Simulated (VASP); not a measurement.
# ScTiTe3 (Pm-3m) in VASP: single point with PBE

Aim: the single point of ScTiTe3 with PBE.

All numbers are computed with VASP 6.6.1; they aren't measurements. Logs are shortened: lines on timing, memory, paths and dates and some standing lists are left out, and cuts for length are marked.

### 1 The cell of the first run

Symmetry: Pm-3m, No. 221, cubic system. Conventional cell: a = 5.308 Å, b = 5.308 Å, c = 5.308 Å, α = 90.00°, β = 90.00°, γ = 90.00°. Within 4.9 Å of Sc (site symmetry m-3m) lie 12 Te at 3.75 Å and 8 Ti at 4.60 Å. Ti (site symmetry m-3m) has 6 Te at 2.65 Å within 3.5 Å. Te (site symmetry 4/mmm) has 2 Ti at 2.65 Å within 3.5 Å.

The cell was generated, and may not be a known phase.

### 2 Single point, PBE

INCAR reads:

```
SYSTEM = ScTiTe3
ALGO = Normal
EDIFF = 1E-6
ENCUT = 500
GGA = PE
GGA_COMPAT = .FALSE.
ISIF = 2
ISMEAR = 0
LASPH = .TRUE.
LCHARG = .TRUE.
LELF = .TRUE.
LREAL = .FALSE.
LVHAR = .TRUE.
LWAVE = .FALSE.
NBANDS = 28
NELM = 120
PREC = Accurate
SIGMA = 0.1
```

KPOINTS reads:

```
k-points
0
G
  4 4 4
  0 0 0
```

POSCAR reads:

```
ScTiTe3
1.0
    5.3081201240      0.0000000000      0.0000000000
    0.0000000000      5.3081201240      0.0000000000
    0.0000000000      0.0000000000      5.3081201240
Sc Ti Te
1 1 3
Direct
    0.0000000000      0.0000000000      0.0000000000
    0.5000000000      0.5000000000      0.5000000000
    0.5000000000      0.5000000000      0.0000000000
    0.0000000000      0.5000000000      0.5000000000
    0.5000000000      0.0000000000      0.5000000000
```

Potentials or basis: VASP PAW PBE potentials, release 64 (Sc_sv, Ti_sv, Te).

On the command line:

```sh
$ cat potpaw_PBE.64/Sc_sv/POTCAR potpaw_PBE.64/Ti_sv/POTCAR potpaw_PBE.64/Te/POTCAR > POTCAR
$ mpirun -np 1 vasp_std > vasp.out
```

OUTCAR:

```text
SYSTEM = ScTiTe3
   EDIFF = 1E-6
   ENCUT = 500
   GGA = PE
   ISIF = 2
   ISMEAR = 0
   LASPH = .TRUE.
   LREAL = .FALSE.
   NELM = 120
   PREC = Accurate

 ion  position               nearest neighbor table
   1  0.000  0.000  0.000-
   2  0.500  0.500  0.500-   3 2.65   4 2.65   5 2.65   3 2.65   5 2.65   4 2.65
   3  0.500  0.500  0.000-   2 2.65   2 2.65
   4  0.000  0.500  0.500-   2 2.65   2 2.65
   5  0.500  0.000  0.500-   2 2.65   2 2.65

  LATTYP: Found a simple cubic cell.
 ALAT       =     5.3081201240

  Lattice vectors:

 A1 = (   5.3081201240,   0.0000000000,   0.0000000000)
 A2 = (   0.0000000000,   5.3081201240,   0.0000000000)
 A3 = (   0.0000000000,   0.0000000000,   5.3081201240)

Analysis of symmetry for initial positions (statically):
=====================================================================
 Subroutine PRICEL returns:
 Original cell was already a primitive cell.

 Routine SETGRP: Setting up the symmetry group for a
 simple cubic supercell.

 Subroutine GETGRP returns: Found 48 space group operations
 (whereof 48 operations were pure point group operations)
 out of a pool of 48 trial point group operations.

The static configuration has the point symmetry O_h .

Analysis of symmetry for dynamics (positions and initial velocities):
=====================================================================
 Subroutine PRICEL returns:
 Original cell was already a primitive cell.

 Routine SETGRP: Setting up the symmetry group for a
 simple cubic supercell.

 Subroutine GETGRP returns: Found 48 space group operations
 (whereof 48 operations were pure point group operations)
 out of a pool of 48 trial point group operations.

The dynamic configuration has the point symmetry O_h .

 Subroutine INISYM returns: Found 48 space group operations
 (whereof 48 operations are pure point group operations),
 and found     1 'primitive' translations

----------------------------------------------------------------------------------------

                                     Primitive cell

  volume of cell :     149.5623

  direct lattice vectors                    reciprocal lattice vectors
     5.308120124  0.000000000  0.000000000     0.188390612  0.000000000  0.000000000
     0.000000000  5.308120124  0.000000000     0.000000000  0.188390612  0.000000000
     0.000000000  0.000000000  5.308120124     0.000000000  0.000000000  0.188390612

  length of vectors
     5.308120124  5.308120124  5.308120124     0.188390612  0.188390612  0.188390612

  position of ions in fractional coordinates (direct lattice)
     0.000000000  0.000000000  0.000000000
     0.500000000  0.500000000  0.500000000
     0.500000000  0.500000000  0.000000000
     0.000000000  0.500000000  0.500000000
     0.500000000  0.000000000  0.500000000

  ion indices of the primitive-cell ions
   primitive index   ion index
                 1           1
                 2           2
                 3           3
                 4           4
                 5           5

----------------------------------------------------------------------------------------

 KPOINTS: k-points

Automatic generation of k-mesh.
 Grid dimensions read from file:
 generate k-points for:    4    4    4

 Generating k-lattice:

  Cartesian coordinates                     Fractional coordinates (reciprocal lattice)
     0.047097653  0.000000000  0.000000000     0.250000000  0.000000000  0.000000000
     0.000000000  0.047097653  0.000000000     0.000000000  0.250000000  0.000000000
     0.000000000  0.000000000  0.047097653     0.000000000  0.000000000  0.250000000

  Length of vectors
     0.047097653  0.047097653  0.047097653

  Shift w.r.t. Gamma in fractional coordinates (k-lattice)
     0.000000000  0.000000000  0.000000000

 Subroutine IBZKPT returns following result:
 ===========================================

 Found     10 irreducible k-points:

 Following reciprocal coordinates:
            Coordinates               Weight
  0.000000  0.000000  0.000000      1.000000
  0.250000  0.000000  0.000000      6.000000
  0.500000  0.000000  0.000000      3.000000
  0.250000  0.250000  0.000000     12.000000
  0.500000  0.250000  0.000000     12.000000
  0.500000  0.500000  0.000000      3.000000
  0.250000  0.250000  0.250000      8.000000
  0.500000  0.250000  0.250000     12.000000
  0.500000  0.500000  0.250000      6.000000
  0.500000  0.500000  0.500000      1.000000
   k-points           NKPTS =     10   k-points in BZ     NKDIM =     10   number of bands    NBANDS=     28
   number of dos      NEDOS =    301   number of ions     NIONS =      5
   total plane-waves  NPLWV =  64000
   dimension x,y,z NGX =    40 NGY =   40 NGZ =   40
   dimension x,y,z NGXF=    80 NGYF=   80 NGZF=   80
   ions per type =               1   1   3
   NGX,Y,Z   is equivalent  to a cutoff of  12.53, 12.53, 12.53 a.u.
   NGXF,Y,Z  is equivalent  to a cutoff of  25.06, 25.06, 25.06 a.u.
 SYSTEM =  ScTiTe3
   PREC   = accura    normal or accurate (medium, high low for compatibility)
   ISTART =      0    job   : 0-new  1-cont  2-samecut
   ICHARG =      2    charge: 1-file 2-atom 10-const
   ISPIN  =      1    spin polarized calculation?
   LNONCOLLINEAR =      F non collinear calculations
   LSORBIT =      F    spin-orbit coupling
   LASPH  =      T    aspherical Exc in radial PAW
   ENCUT  =  500.0 eV  36.75 Ry    6.06 a.u.   9.68  9.68  9.68*2*pi/ulx,y,z
   NELM   =    120;   NELMIN=  2; NELMDL= -5     # of ELM steps
   EDIFF  = 0.1E-05   stopping-criterion for ELM
   LREAL  =      F    real-space projection
   EDIFFG = 0.1E-04   stopping-criterion for IOM
   NSW    =      0    number of steps for IOM
   IBRION =     -1    ionic relax: 0-MD 1-quasi-New 2-CG
   NFREE  =      0    steps in history (QN), initial steepest desc. (CG)
   ISIF   =      2    stress and relaxation
   ISYM   =      2    0-nonsym 1-usesym 2-fastsym
   POTIM  = 0.5000    time-step for ionic-motion
   TEBEG  =    0.0;   TEEND  =   0.0 temperature during run
   PSTRESS=    0.0 pullay stress
   NELECT =      41.0000    total number of electrons
   NUPDOWN=      -1.0000    fix difference up-down
   EMIN   =  10.00;   EMAX   =-10.00  energy-range for DOS
   EFERMI =   0.00;   METHOD = LEGACY
   ISMEAR =     0;   SIGMA  =   0.10  broadening in eV -4-tet -1-fermi 0-gaus
   EFERMI_NEDOS =   21; number of points for ismear=-14 and -15
   IALGO  =     38    algorithm
   IMIX   =      4    mixing-type and parameters
     AMIX     =   0.40;   BMIX     =  1.00
     AMIX_MAG =   1.60;   BMIX_MAG =  1.00
  volume/ion in A,a.u.               =      29.91       201.86
  Fermi-wavevector in a.u.,A,eV,Ry     =   1.063478  2.009683 15.388005  1.130986
  Thomas-Fermi vector in A             =   2.198965
   LORBIT       =      0    0 simple, 1 ext, 2 COOP (PROOUT), +10 PAW based schemes
   GGA     = PE    functional components
   LHFCALC =     F    Hartree Fock is set to
   AEXX    =    0.0000 exact exchange contribution
   IVDW    =     0    specifies the selected vdW correction
   LEPSILON=     F    determine dielectric tensor
   LRPA    =     F    only Hartree local field effects (RPA)
 non-spin polarized calculation
 Gauss-broadening in eV      SIGMA  =   0.10
  energy-cutoff  :      500.00
  volume of cell :      149.56
 maximum number of plane-waves:      3840
 NGX is ok and might be reduce to    40

 number of electron      41.0000003 magnetization

 Free energy of the ion-electron system (eV)
  ---------------------------------------------------
  ext. energy  EPLUGINS =         0.00000000
  ---------------------------------------------------
  free energy    TOTEN  =       -24.34752022 eV

  energy without entropy =      -24.30855749  energy(sigma->0) =      -24.32803886

 E-fermi :   6.0140     XC(G=0):  -9.3245

 val. band max:        6.0122043676   @ k =   0.5000   0.5000   0.2500
 cond. band min:       6.0719520602   @ k =   0.2500   0.2500   0.2500
 fundamental gap:      0.0597476926
 Fermi energy:         6.0139793606

 k-point     1 :       0.0000    0.0000    0.0000
  band No.  band energies     occupation
      1     -51.7429      2.00000
      2     -45.5699      2.00000
      3     -28.0446      2.00000
      4     -28.0446      2.00000
      5     -28.0446      2.00000
      6     -24.1515      2.00000
[... 20 lines left out ...]
     27       6.3914      0.00000
     28       6.3914      0.00000

 k-point     2 :       0.2500    0.0000    0.0000
  band No.  band energies     occupation
      1     -51.7430      2.00000
      2     -45.5699      2.00000
      3     -28.0445      2.00000
      4     -28.0445      2.00000
      5     -28.0436      2.00000
      6     -24.1517      2.00000
[... 20 lines left out ...]
     27       6.6111      0.00000
     28       6.7399      0.00000

 k-point     3 :       0.5000    0.0000    0.0000
  band No.  band energies     occupation
      1     -51.7431      2.00000
      2     -45.5699      2.00000
      3     -28.0444      2.00000
      4     -28.0444      2.00000
      5     -28.0425      2.00000
      6     -24.1520      2.00000
[... 20 lines left out ...]
     27       7.0769      0.00000
     28       7.0769      0.00000

 k-point     4 :       0.2500    0.2500    0.0000
  band No.  band energies     occupation
      1     -51.7431      2.00000
      2     -45.5699      2.00000
      3     -28.0444      2.00000
      4     -28.0435      2.00000
      5     -28.0435      2.00000
      6     -24.1517      2.00000
[... 144 lines left out ...]
     27       6.8817      0.00000
     28       6.9733      0.00000

 k-point     9 :       0.5000    0.5000    0.2500
  band No.  band energies     occupation
      1     -51.7434      2.00000
      2     -45.5699      2.00000
      3     -28.0431      2.00000
      4     -28.0421      2.00000
      5     -28.0421      2.00000
      6     -24.1519      2.00000
[... 20 lines left out ...]
     27       7.1339      0.00000
     28       7.1493      0.00000

 k-point    10 :       0.5000    0.5000    0.5000
  band No.  band energies     occupation
      1     -51.7436      2.00000
      2     -45.5699      2.00000
      3     -28.0420      2.00000
      4     -28.0420      2.00000
      5     -28.0420      2.00000
      6     -24.1519      2.00000
[... 20 lines left out ...]
     27       6.7955      0.00000
     28       6.7955      0.00000

------------------------ aborting loop because EDIFF is reached ----------------------------------------

  FORCE on cell =-STRESS in cart. coord.  units (eV):
  Direction    XX          YY          ZZ          XY          YZ          ZX
  --------------------------------------------------------------------------------------
  -------------------------------------------------------------------------------------
  Total        0.3169302      0.3169302      0.3169302      0.0000000      0.0000000     -0.0000000
  in kB        3.3950959      3.3950959      3.3950959      0.0000000      0.0000000     -0.0000000
  external PRESSURE =       3.3950959 kB  Pullay stress =       0.0000000 kB

 VOLUME and BASIS-vectors are now :
 -----------------------------------------------------------------------------
  energy-cutoff  :      500.00
  volume of cell :      149.56
      direct lattice vectors                 reciprocal lattice vectors
     5.308120124  0.000000000  0.000000000     0.188390612  0.000000000  0.000000000
     0.000000000  5.308120124  0.000000000     0.000000000  0.188390612  0.000000000
     0.000000000  0.000000000  5.308120124     0.000000000  0.000000000  0.188390612

 POSITION                                       TOTAL-FORCE (eV/Angst)
 -----------------------------------------------------------------------------------
      0.00000      0.00000      0.00000         0.000000      0.000000      0.000000
      2.65406      2.65406      2.65406         0.000000      0.000000      0.000000
      2.65406      2.65406      0.00000         0.000000      0.000000      0.000000
      0.00000      2.65406      2.65406         0.000000      0.000000      0.000000
      2.65406      0.00000      2.65406         0.000000      0.000000      0.000000
 -----------------------------------------------------------------------------------
    total drift:                               -0.000000      0.000000     -0.000000

  FREE ENERGIE OF THE ION-ELECTRON SYSTEM (eV)
  ---------------------------------------------------
  free  energy   TOTEN  =       -24.3475202220 eV

  energy  without entropy=      -24.3085574897  energy(sigma->0) =      -24.32803886
```

Wall time 66 s (1 thread of Intel Xeon (Emerald Rapids), shared host); peak memory 0.26 GiB.

What came out:

```yaml
Free_energy: -24.3475 eV
Pressure: 0.3 GPa
Band_gap_on_the_k_mesh: zero (an odd number of electrons rules out a gap without spin polarisation)
```

Levels at points of the mesh, in eV from the Fermi level:
| k point | band 18 | band 19 | band 20 | band 21 | band 22 | band 23 |
| --- | --- | --- | --- | --- | --- | --- |
| (0.00, 0.00, 0.00) | -0.69 | -0.69 | -0.69 | -0.41 | -0.41 | -0.41 |
| (0.50, 0.00, 0.00) | -2.45 | -0.92 | -0.92 | -0.50 | 0.17 | 0.30 |
| (0.50, 0.50, 0.00) | -2.54 | -2.54 | -0.25 | 0.14 | 0.33 | 0.42 |
| (0.50, 0.50, 0.50) | -0.60 | 0.35 | 0.35 | 0.35 | 0.38 | 0.38 |

Caveat: spin-orbit coupling is left out, which moves the levels of the heavy elements; an odd number of electrons without spin polarisation forces a metal; a magnetic or distorted state may lie lower.

The gap in the log of VASP goes by the Fermi energy; the results here count the filled bands.